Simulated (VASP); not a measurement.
# ScBiF6 (P1) in VASP: single point with PBEsol

Aim: the single point of ScBiF6 with PBEsol.

Everything below comes from runs of VASP 6.6.1. Logs are shortened: lines on timing, memory, paths and dates and some standing lists are left out, and cuts for length are marked.

### Step 1. The cell of the first run

The typed cell holds 8 atoms: a = 6.020 Å, b = 6.020 Å, c = 6.036 Å, α = 60.02°, β = 90.01°, γ = 60.03°.

### Step 2. Single point, PBEsol

Input file INCAR:

```
SYSTEM = ScBiF6
PREC = Accurate ; ENCUT = 600
EDIFF = 1E-6 ; ISMEAR = -1
SIGMA = 0.05 ; LREAL = .False.
LASPH = .True. ; NELM = 120
ALGO = Normal ; ISIF = 2
LWAVE = .False. ; LCHARG = .True.
GGA = PS ; LELF = .True.
LVHAR = .True. ; NBANDS = 44
GGA_COMPAT = .False.
```

Input file KPOINTS:

```
Automatic mesh
0
Gamma
  4 4 4
  0 0 0
```

Input file POSCAR:

```
ScBiF6
1.0
    6.0198630446      0.0522453246     -0.0482917788
    2.9632870139      5.2395839662      0.1038123529
    0.0097128610      3.3608081727      5.0142523200
Sc Bi F
1 1 6
Direct
    0.5047194828     -0.0162189840      0.5071796394
    0.0047412932     -0.0162135373      0.0071923918
    0.2468860427      0.0122247066      0.2655872628
    0.7626554785      0.9550872337      0.7489950297
    0.2641839008      0.0105652973      0.7377013090
    0.7453685530      0.9570982892      0.2767775235
    0.2968292886      0.4547145926      0.2723820461
    0.7125024079      0.5128212072      0.7419753431
```

Potentials or basis: VASP PAW PBE potentials, release 64 (Sc_sv, Bi_d, F).

Run with:

```
> cat potpaw_PBE.64/Sc_sv/POTCAR potpaw_PBE.64/Bi_d/POTCAR potpaw_PBE.64/F/POTCAR > POTCAR
> mpirun -np 1 vasp_std > vasp.out
```

OUTCAR:

```text
SYSTEM = ScBiF6
   PREC = Accurate
   ENCUT = 600
   EDIFF = 1E-6
   ISMEAR = -1
   LREAL = .False.
   LASPH = .True.
   NELM = 120
   ISIF = 2
   GGA = PS

 ion  position               nearest neighbor table
   1  0.505  0.984  0.507-   3 2.01   6 2.01   4 2.01   5 2.01   7 2.01   8 2.01
   2  0.005  0.984  0.007-   5 2.26   3 2.26   6 2.26   4 2.26   8 2.26   7 2.26
   3  0.247  0.012  0.266-   1 2.01   2 2.26
   4  0.763  0.955  0.749-   1 2.01   2 2.26
   5  0.264  0.011  0.738-   1 2.01   2 2.26
   6  0.745  0.957  0.277-   1 2.01   2 2.26
   7  0.297  0.455  0.272-   1 2.01   2 2.26
   8  0.713  0.513  0.742-   1 2.01   2 2.26

  LATTYP: Found a triclinic cell.
 ALAT       =     6.0304078991
 B/A-ratio  =     1.0009899018
 C/A-ratio  =     0.9983210995
 COS(alpha) =     0.0002226307
 COS(beta)  =     0.4989814176
 COS(gamma) =     0.5021532796

  Lattice vectors:

 A1 = (  -2.9535741529,  -1.8787757935,   4.9104399671)
 A2 = (   0.0097128610,   3.3608081727,   5.0142523200)
 A3 = (  -6.0198630446,  -0.0522453246,   0.0482917788)

Analysis of symmetry for initial positions (statically):
=====================================================================
 Subroutine PRICEL returns:
 Original cell was already a primitive cell.

 Routine SETGRP: Setting up the symmetry group for a
 triclinic supercell.

 Subroutine GETGRP returns: Found  1 space group operations
 (whereof  1 operations were pure point group operations)
 out of a pool of  2 trial point group operations.

The static configuration has the point symmetry C_1 .

Analysis of symmetry for dynamics (positions and initial velocities):
=====================================================================
 Subroutine PRICEL returns:
 Original cell was already a primitive cell.

 Routine SETGRP: Setting up the symmetry group for a
 triclinic supercell.

 Subroutine GETGRP returns: Found  1 space group operations
 (whereof  1 operations were pure point group operations)
 out of a pool of  2 trial point group operations.

The dynamic configuration has the point symmetry C_1 .

 Subroutine INISYM returns: Found  1 space group operations
 (whereof  1 operations are pure point group operations),
 and found     1 'primitive' translations

----------------------------------------------------------------------------------------

                                     Primitive cell

  volume of cell :     154.8024

  direct lattice vectors                    reciprocal lattice vectors
     6.019863045  0.052245325 -0.048291779     0.167463168 -0.095978222  0.064005125
     2.963287014  5.239583966  0.103812353    -0.002740724  0.194994254 -0.130689806
     0.009712861  3.360808173  5.014252320     0.001669564 -0.004961412  0.202753685

  length of vectors
     6.020283444  6.020389279  6.036377410     0.203352865  0.234755396  0.202821251

  position of ions in fractional coordinates (direct lattice)
     0.504719483  0.983781016  0.507179639
     0.004741293  0.983786463  0.007192392
     0.246886043  0.012224707  0.265587263
     0.762655479  0.955087234  0.748995030
     0.264183901  0.010565297  0.737701309
     0.745368553  0.957098289  0.276777524
     0.296829289  0.454714593  0.272382046
     0.712502408  0.512821207  0.741975343

  ion indices of the primitive-cell ions
   primitive index   ion index
                 1           1
                 2           2
                 3           3
                 4           4
                 5           5
                 6           6
                 7           7
                 8           8

----------------------------------------------------------------------------------------

 KPOINTS: Automatic mesh

Automatic generation of k-mesh.
 Grid dimensions read from file:
 generate k-points for:    4    4    4

 Generating k-lattice:

  Cartesian coordinates                     Fractional coordinates (reciprocal lattice)
     0.041865792 -0.023994555  0.016001281     0.250000000 -0.000000000  0.000000000
    -0.000685181  0.048748564 -0.032672451     0.000000000  0.250000000  0.000000000
     0.000417391 -0.001240353  0.050688421     0.000000000 -0.000000000  0.250000000

  Length of vectors
     0.050838216  0.058688849  0.050705313

  Shift w.r.t. Gamma in fractional coordinates (k-lattice)
     0.000000000  0.000000000  0.000000000

 Subroutine IBZKPT returns following result:
 ===========================================

 Found     36 irreducible k-points:

 Following reciprocal coordinates:
            Coordinates               Weight
  0.000000  0.000000  0.000000      1.000000
  0.250000 -0.000000  0.000000      2.000000
  0.500000 -0.000000  0.000000      1.000000
 -0.000000  0.250000 -0.000000      2.000000
  0.250000  0.250000 -0.000000      2.000000
  0.500000  0.250000 -0.000000      2.000000
[... 16 lines left out ...]
  0.000000 -0.250000  0.250000      2.000000
  0.250000 -0.250000  0.250000      2.000000
 [... further k-points ...]
   k-points           NKPTS =     36   k-points in BZ     NKDIM =     36   number of bands    NBANDS=     44
   number of dos      NEDOS =    301   number of ions     NIONS =      8
   total plane-waves  NPLWV = 110592
   dimension x,y,z NGX =    48 NGY =   48 NGZ =   48
   dimension x,y,z NGXF=    96 NGYF=   96 NGZF=   96
   ions per type =               1   1   6
   NGX,Y,Z   is equivalent  to a cutoff of  13.25, 13.25, 13.22 a.u.
   NGXF,Y,Z  is equivalent  to a cutoff of  26.51, 26.51, 26.44 a.u.
 SYSTEM =  ScBiF6
   PREC   = accura    normal or accurate (medium, high low for compatibility)
   ISTART =      0    job   : 0-new  1-cont  2-samecut
   ICHARG =      2    charge: 1-file 2-atom 10-const
   ISPIN  =      1    spin polarized calculation?
   LNONCOLLINEAR =      F non collinear calculations
   LSORBIT =      F    spin-orbit coupling
   LASPH  =      T    aspherical Exc in radial PAW
   ENCUT  =  600.0 eV  44.10 Ry    6.64 a.u.  12.02 12.02 12.06*2*pi/ulx,y,z
   NELM   =    120;   NELMIN=  2; NELMDL= -5     # of ELM steps
   EDIFF  = 0.1E-05   stopping-criterion for ELM
   LREAL  =      F    real-space projection
   EDIFFG = 0.1E-04   stopping-criterion for IOM
   NSW    =      0    number of steps for IOM
   IBRION =     -1    ionic relax: 0-MD 1-quasi-New 2-CG
   NFREE  =      0    steps in history (QN), initial steepest desc. (CG)
   ISIF   =      2    stress and relaxation
   ISYM   =      2    0-nonsym 1-usesym 2-fastsym
   POTIM  = 0.5000    time-step for ionic-motion
   TEBEG  =    0.0;   TEEND  =   0.0 temperature during run
   PSTRESS=    0.0 pullay stress
   NELECT =      68.0000    total number of electrons
   NUPDOWN=      -1.0000    fix difference up-down
   EMIN   =  10.00;   EMAX   =-10.00  energy-range for DOS
   EFERMI =   0.00;   METHOD = LEGACY
   ISMEAR =    -1;   SIGMA  =   0.05  broadening in eV -4-tet -1-fermi 0-gaus
   EFERMI_NEDOS =   21; number of points for ismear=-14 and -15
   IALGO  =     38    algorithm
   IMIX   =      4    mixing-type and parameters
     AMIX     =   0.40;   BMIX     =  1.00
     AMIX_MAG =   1.60;   BMIX_MAG =  1.00
  volume/ion in A,a.u.               =      19.35       130.58
  Fermi-wavevector in a.u.,A,eV,Ry     =   1.244472  2.351712 21.071496  1.548711
  Thomas-Fermi vector in A             =   2.378737
   LORBIT       =      0    0 simple, 1 ext, 2 COOP (PROOUT), +10 PAW based schemes
   GGA     = PS    functional components
   LHFCALC =     F    Hartree Fock is set to
   AEXX    =    0.0000 exact exchange contribution
   IVDW    =     0    specifies the selected vdW correction
   LEPSILON=     F    determine dielectric tensor
   LRPA    =     F    only Hartree local field effects (RPA)
 non-spin polarized calculation
  energy-cutoff  :      600.00
  volume of cell :      154.80
 maximum number of plane-waves:      5185
   NGX = 25   NGY = 25   NGZ = 25

 number of electron      68.0000004 magnetization

 Free energy of the ion-electron system (eV)
  ---------------------------------------------------
  ext. energy  EPLUGINS =         0.00000000
  ---------------------------------------------------
  free energy    TOTEN  =       -47.91993517 eV

  energy without entropy =      -47.91993517  energy(sigma->0) =      -47.91993517

 E-fermi :  -0.6605     XC(G=0):  -7.8317

 val. band max:       -1.9055610616   @ k =   0.0000  -0.0000   0.5000
 cond. band min:       3.3882153955   @ k =   0.5000   0.5000  -0.0000
 fundamental gap:      5.2937764571
 Fermi energy:        -0.6605251123

 k-point     1 :       0.0000    0.0000    0.0000
  band No.  band energies     occupation
      1     -48.7170      2.00000
      2     -27.7200      2.00000
      3     -27.7194      2.00000
      4     -27.7186      2.00000
      5     -23.6214      2.00000
      6     -23.6187      2.00000
[... 36 lines left out ...]
     43       6.2775      0.00000
     44       8.4231      0.00000

 k-point     2 :       0.2500   -0.0000    0.0000
  band No.  band energies     occupation
      1     -48.7170      2.00000
      2     -27.7220      2.00000
      3     -27.7208      2.00000
      4     -27.7199      2.00000
      5     -23.5553      2.00000
      6     -23.5526      2.00000
[... 36 lines left out ...]
     43       6.6923      0.00000
     44       8.2643      0.00000

 k-point     3 :       0.5000   -0.0000    0.0000
  band No.  band energies     occupation
      1     -48.7170      2.00000
      2     -27.7242      2.00000
      3     -27.7221      2.00000
      4     -27.7212      2.00000
      5     -23.4715      2.00000
      6     -23.4687      2.00000
[... 976 lines left out ...]
     43       7.5407      0.00000
     44       8.1833      0.00000

 k-point    24 :       0.2500   -0.2500    0.2500
  band No.  band energies     occupation
      1     -48.7170      2.00000
      2     -27.7231      2.00000
      3     -27.7201      2.00000
      4     -27.7193      2.00000
      5     -23.6526      2.00000
      6     -23.5308      2.00000
[... 36 lines left out ...]
     43       8.1778      0.00000
     44       8.1843      0.00000

 [... further k-points ...]

------------------------ aborting loop because EDIFF is reached ----------------------------------------

  FORCE on cell =-STRESS in cart. coord.  units (eV):
  Direction    XX          YY          ZZ          XY          YZ          ZX
  --------------------------------------------------------------------------------------
  -------------------------------------------------------------------------------------
  Total        0.1153852      0.0812971      0.1014357      0.0080940      0.0221827      0.0012911
  in kB        1.1942159      0.8414103      1.0498416      0.0837711      0.2295869      0.0133622
  external PRESSURE =       1.0284893 kB  Pullay stress =       0.0000000 kB

 VOLUME and BASIS-vectors are now :
 -----------------------------------------------------------------------------
  energy-cutoff  :      600.00
  volume of cell :      154.80
      direct lattice vectors                 reciprocal lattice vectors
     6.019863045  0.052245325 -0.048291779     0.167463168 -0.095978222  0.064005125
     2.963287014  5.239583966  0.103812353    -0.002740724  0.194994254 -0.130689806
     0.009712861  3.360808173  5.014252320     0.001669564 -0.004961412  0.202753685

 POSITION                                       TOTAL-FORCE (eV/Angst)
 -----------------------------------------------------------------------------------
      5.95849      6.88551      2.62088         0.001847      0.000569      0.002981
      2.94385      5.17905      0.13796        -0.001079     -0.000791     -0.000866
      1.52503      0.96954      1.32107        -0.042844     -0.018024     -0.033076
      7.42855      7.56133      3.81797         0.042174      0.018213      0.031795
      1.62882      2.54843      3.68736        -0.037506      0.025026      0.030631
      7.32586      5.98394      1.45120         0.036872     -0.025617     -0.031518
      3.13697      3.31345      1.39866         0.005735      0.048688     -0.031813
      5.81601      5.21783      3.73928        -0.005200     -0.048063      0.031867
 -----------------------------------------------------------------------------------
    total drift:                               -0.000141     -0.000285      0.000118

  FREE ENERGIE OF THE ION-ELECTRON SYSTEM (eV)
  ---------------------------------------------------
  free  energy   TOTEN  =       -47.9199351693 eV

  energy  without entropy=      -47.9199351693  energy(sigma->0) =      -47.91993517
```

It took 5.2 min on 1 thread of Intel Xeon (Emerald Rapids), shared host; peak memory 0.48 GiB.

What came out:

| Quantity | Value |
| --- | --- |
| Free energy | -47.9199 eV |
| Pressure | 0.1 GPa |
| Largest force | 0.058 eV/Å |
| Band gap on the k mesh | 5.29 eV |

Forces on the atoms (eV/Å):
```
Sc   0.002  0.001  0.003
Bi  -0.001 -0.001 -0.001
F   -0.043 -0.018 -0.033
F    0.042  0.018  0.032
F   -0.038  0.025  0.031
F    0.037 -0.026 -0.032
F    0.006  0.049 -0.032
F   -0.005 -0.048  0.032
```

Levels at points of the mesh, in eV from the valence-band top:
| k point | band 32 | band 33 | band 34 | band 35 | band 36 | band 37 |
| --- | --- | --- | --- | --- | --- | --- |
| (0.00, 0.00, 0.00) | -1.27 | -1.26 | -0.82 | 5.93 | 5.94 | 5.94 |
| (0.50, 0.00, 0.00) | -1.53 | -1.44 | -0.01 | 5.29 | 5.52 | 5.69 |
| (0.00, 0.50, 0.00) | -1.67 | -1.29 | -0.93 | 5.95 | 6.03 | 6.03 |
| (0.50, 0.50, 0.00) | -1.54 | -1.44 | -0.01 | 5.29 | 5.51 | 5.69 |
| (0.00, 0.00, 0.50) | -1.55 | -1.46 | 0.00 | 5.30 | 5.59 | 5.63 |
| (0.50, 0.00, 0.50) | -1.67 | -1.32 | -0.90 | 5.95 | 6.03 | 6.03 |
| (0.00, 0.50, 0.50) | -1.54 | -1.44 | -0.01 | 5.29 | 5.53 | 5.68 |
| (0.50, 0.50, 0.50) | -1.67 | -1.32 | -0.90 | 5.95 | 6.03 | 6.03 |

Caveat: the PAW data sets were made with another functional, which shifts forces and pressure a little; spin-orbit coupling is left out, which moves the levels of the heavy elements. A k mesh can miss the band edges.
